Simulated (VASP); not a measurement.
Set up this calculation in VASP 6.6.1, as the native input.

```
Task                   : single point
Functional             : PBEsol
Potentials or basis    : VASP PAW PBE potentials, release 64 (Si, Ni)
Cutoff                 : 600 eV
k mesh                 : 10 × 10 × 10
Occupations            : gaussian, width 0.05 eV
Spin                   : collinear spin, zero start
Starting moments       : [0.0, 0.0, 0.0, 0.0] μB
Dipole correction      : no
Further INCAR settings : ALGO = Normal; EDIFF = 1e-06; NBANDS = 29
```

The structure of SiNi3 lies in POSCAR:

```
SiNi3
1.0
    3.5420000000      0.0000000000      0.0000000000
    0.0000000000      3.5420000000      0.0000000000
    0.0000000000      0.0000000000      3.5420000000
Si Ni
1 3
Direct
   -0.0058753794     -0.0268412936     -0.0064889645
    0.0000000000      0.5000000000      0.5000000000
    0.5000000000      0.0000000000      0.5000000000
    0.5000000000      0.5000000000      0.0000000000
```

The input as run:

INCAR

```
SYSTEM = SiNi3
PREC = Accurate
ENCUT = 600
EDIFF = 1E-6
ISMEAR = 0
SIGMA = 0.05
LREAL = .FALSE.
LASPH = .TRUE.
NELM = 200
ALGO = Normal
ISIF = 2
LWAVE = .FALSE.
LCHARG = .FALSE.
ISPIN = 2
MAGMOM = 0 0 0 0
LORBIT = 11
LMAXMIX = 4
GGA = PS
NBANDS = 29
GGA_COMPAT = .FALSE.
```

KPOINTS

```
Automatic mesh
0
G
  10 10 10
  0 0 0
```

Potentials or basis: VASP PAW PBE potentials, release 64 (Si, Ni).

Command:

```console
$ cat potpaw_PBE.64/Si/POTCAR potpaw_PBE.64/Ni/POTCAR > POTCAR
$ mpirun -np 1 vasp_std > vasp.out
```

Results of the run:

The pressure is -13.6 GPa, the largest force is 0.408 eV/Å and the band gap on the k mesh is zero (filled and empty bands overlap). The net moment is 0.00 μB per cell and the valence electrons inside the program's atomic spheres are Si 1.53; Ni 9.42, 9.41 (each value once).

Caveat: the cell stands under tension; no moment was typed at the start, so none could form; the PAW data sets were made with another functional, which shifts forces and pressure a little.

Run time: 23 min on 1 thread of Oxide Virtual Turin-like Processor (shared host), peak memory 0.99 GiB.
